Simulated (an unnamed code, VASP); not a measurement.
## One calculation of PtI4, two programs

File INCAR:

```
ALGO = Normal
EDIFF = 1E-7
EDIFFG = -0.08
ENCUT = 500
GGA = PE
GGA_COMPAT = False
IBRION = 2
ISIF = 3
ISMEAR = 0
LASPH = True
LCHARG = False
LREAL = False
LWAVE = False
NELM = 120
NELMIN = 4
NSW = 36
PREC = Accurate
SIGMA = 0.15
```

KPOINTS

```
k-points
0
Gamma
  2 2 2
```

File POSCAR:

```
PtI4
1.0
    4.9302085200      2.8464572100      2.7060271300
   -4.9302085200      2.8464572100      2.7060271300
    0.0000000000     -5.6929144300      2.7060271300
Pt I
1 4
Direct
    0.0000000000      0.0000000000      0.0000000000
    0.5000000000      0.0000000000      0.5000000000
    0.5000000000      0.5000000000      0.0000000000
    0.0000000000      0.5000000000      0.5000000000
    0.5000000000      0.5000000000      0.5000000000
```

Input for the unnamed code:

```yaml
crystal:
  lattice:
    - [4.93020852, 2.84645721, 2.70602713]
    - [-4.93020852, 2.84645721, 2.70602713]
    - [0.0, -5.69291443, 2.70602713]
  atoms:
    - { symbol: Pt, position: [0.0, 0.0, 0.0] }
    - { symbol: I, position: [0.5, 0.0, 0.5] }
    - { symbol: I, position: [0.5, 0.5, 0.0] }
    - { symbol: I, position: [0.0, 0.5, 0.5] }
    - { symbol: I, position: [0.5, 0.5, 0.5] }
basis:
  ecutwfc: 420
kpoints:
  mp_grid: { grid: [2, 2, 2] }
hamiltonian:
  xc: pbe
scf:
  occupations: { method: gaussian, width: 0.15 }
  lower_state_search: "off"
output:
  forces: true
  stress: true
  eigenvalues: true
relax:
  adjacent_minimum: "off"
  f_tol: 0.08
  max_steps: 16
  cell: { stress_tol: 0.8 }
```

Alike in both runs: task relaxation of cell and atoms; functional PBE; k mesh 2 × 2 × 2; occupations gaussian, width 0.15 eV; no spin polarisation.

|  | VASP | unnamed code |
| --- | --- | --- |
| version | VASP 6.6.1 | unnamed code |
| potentials or method | VASP PAW PBE potentials, release 64 (Pt, I) | scalar-relativistic, plane waves, PAW |
| plane-wave cutoff (eV) | 500 | 420 |
| valence electrons in the cell | 38 | 86 |

```tsv
	VASP	unnamed code	unnamed code less VASP
gap on the k mesh at the Fermi level, each at its own relaxed structure (eV)	none	none	-
relaxed volume (Å³/atom)	35.61	35.58	-0.036
relaxed length of the cell vector where the two differ most in proportion (Å)	6.441	6.441	+0.0003
```

A gap of «none» marks a metal or a gap that the smearing closes. VASP's potentials hold 38 valence electrons a cell and the unnamed code's 86, so a difference there can come from the potentials and not from the codes.

The k mesh is coarse, so the values compare programs but aren't converged. Neither program's run includes spin-orbit coupling. Noted on VASP's run: the volume moved by over 15 %.

Cost of the runs:

|  | unnamed code | VASP |
| --- | --- | --- |
| wall time | 37 s | not given |
| run on | 1 thread | 1 core |
| processor | Arm Neoverse V1 | Intel Xeon 8481C |
| launch command | `dft run input.yaml --threads 1 --pin off --max-ram 2560MiB --backend cpu --events-out ev --progress --plain --runs-dir out` | `mpirun -np 1 vasp_std > vasp.out` |

Each run was timed once on a host shared with other jobs, which can slow it. The unnamed code's time covers its whole relaxation, of 12 steps. The unnamed code was a development build. These times show the scale of the cost.
